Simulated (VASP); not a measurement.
A run of VASP 6.6.1 is set up as follows.

INCAR

```
SYSTEM = Cs
  PREC = Accurate
  ENCUT = 500
  EDIFF = 1E-6
  ISMEAR = -1
  SIGMA = 0.15
  LREAL = .False.
  LASPH = .True.
  NELM = 120
  ALGO = Normal
  ISIF = 2
  LWAVE = .False.
  LCHARG = .False.
  GGA = PS
  NBANDS = 10
  GGA_COMPAT = .False.
```

KPOINTS

```
regular mesh
0
Gamma
  4 4 4
  0 0 0
```

Contents of POSCAR:

```
Cs
1.0
    5.7086660000      0.0000000000      0.0000000000
    0.0000000000      5.7086660000      0.0000000000
    0.0000000000      0.0000000000      5.7086660000
Cs
1
Direct
    0.0000000000      0.0000000000      0.0000000000
```

Potentials or basis: VASP PAW PBE potentials, release 64 (Cs_sv).

The run is started by

```console
$ cat potpaw_PBE.64/Cs_sv/POTCAR > POTCAR
$ mpirun -np 1 vasp_std > vasp.out
```

What does it give for the pressure?

-0.3 GPa.

What does it give for the band gap on the k mesh?

Zero (an odd number of electrons rules out a gap without spin polarisation).

Caveat: the PAW data sets were made with another functional, which shifts forces and pressure a little; spin-orbit coupling is left out, which moves the levels of the heavy elements.

Run time: the PBEsol single point behind this took 9.6 s of wall time on one MPI rank of Intel Xeon Platinum 8559C (Emerald Rapids). The host was shared with other jobs.
